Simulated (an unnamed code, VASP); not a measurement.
# MoSeS in VASP and in the unnamed code

INCAR

```
ALGO = Normal ; DIPOL = 0.5 0.5 0.621
EDIFF = 1E-6 ; ENCUT = 400
GGA = PS ; GGA_COMPAT = False
IDIPOL = 3 ; ISIF = 2
ISMEAR = 0 ; IVDW = 13
LASPH = True ; LCHARG = True
LDIPOL = True ; LELF = True
LREAL = False ; LVACPOTAV = True
LVHAR = True ; LWAVE = False
NBANDS = 20 ; NELM = 120
NELMDL = -8 ; PREC = Accurate
SIGMA = 0.04
```

The input KPOINTS:

```
k-points
0
Gamma
  12 12 1
```

The input POSCAR:

```
MoSeS
1.0
    3.1580831218      0.0000000000      0.0000000000
   -1.5790415609      2.7349802107      0.0000000000
    0.0000000000      0.0000000000     24.5400000000
S Mo Se
1 1 1
Direct
    0.0000000000      0.0000000000      0.5565180696
    0.3333333333      0.6666666667      0.6190357266
    0.0000000000      0.0000000000      0.6888116530
```

Input for the unnamed code:

```yaml
crystal:
  lattice:
    - [3.1580831218, 0.0, 0.0]
    - [-1.5790415609, 2.7349802107, 0.0]
    - [0.0, 0.0, 24.54]
  atoms:
    - { symbol: S, position: [0.0, 0.0, 0.5565180696] }
    - { symbol: Mo, position: [0.3333333333, 0.6666666667, 0.6190357266] }
    - { symbol: Se, position: [0.0, 0.0, 0.688811653] }
basis:
  ecutwfc: 420
kpoints:
  mp_grid: { grid: [12, 12, 1] }
hamiltonian:
  xc: pbesol
  dispersion: d4
  pseudopotentials: { kind: paw, paw: { folder: soft_1 } }
scf:
  occupations: { method: gaussian, width: 0.04 }
  n_extra_bands: 7
  max_iter: 160
output:
  forces: true
  eigenvalues: true
efield:
  axis: 3
  dipole_correction: true
```

Alike in both runs: task single point; functional PBEsol; dispersion D4; k mesh 12 × 12 × 1; occupations gaussian, width 0.04 eV; no spin polarisation.

|  | VASP | unnamed code |
| --- | --- | --- |
| version | VASP 6.6.1 | unnamed code |
| potentials or method | VASP PAW PBE potentials, release 64 (S, Mo_sv, Se) | scalar-relativistic, plane waves, PAW |
| plane-wave cutoff (eV) | 400 | 420 |
| valence electrons in the cell | 26 | 36 |

VASP gave:

- gap on the k mesh at the Fermi level (eV): 1.69
- least direct gap on the mesh (eV): 1.87
- rms of the force components (eV/Å): 0.026

Which values does the unnamed code return?

gap on the k mesh at the Fermi level (eV): 1.69; least direct gap on the mesh (eV): 1.86; rms of the force components (eV/Å): 0.029.

VASP's potentials were made for PBE, not for PBEsol, and the unnamed code warns of the same on its side. Atom by atom the forces differ by 0.023 eV/Å (rms over components). VASP's potentials hold 26 valence electrons a cell and the unnamed code's 36, so a difference there can come from the potentials and not from the codes.

Time and hardware:

- unnamed code: 4.2 s of wall time on 2 threads of an Intel Xeon 6975P-C (Granite Rapids), started by `dft run input.yaml --threads 2 --pin off --max-ram 5120MiB --backend cpu --events-out ev --progress --plain --runs-dir out`.

Each time is that of a single run on a shared host, so it is rough. A run may also have computed things that aren't shown. The unnamed code was a development build. These times show the scale of the cost.
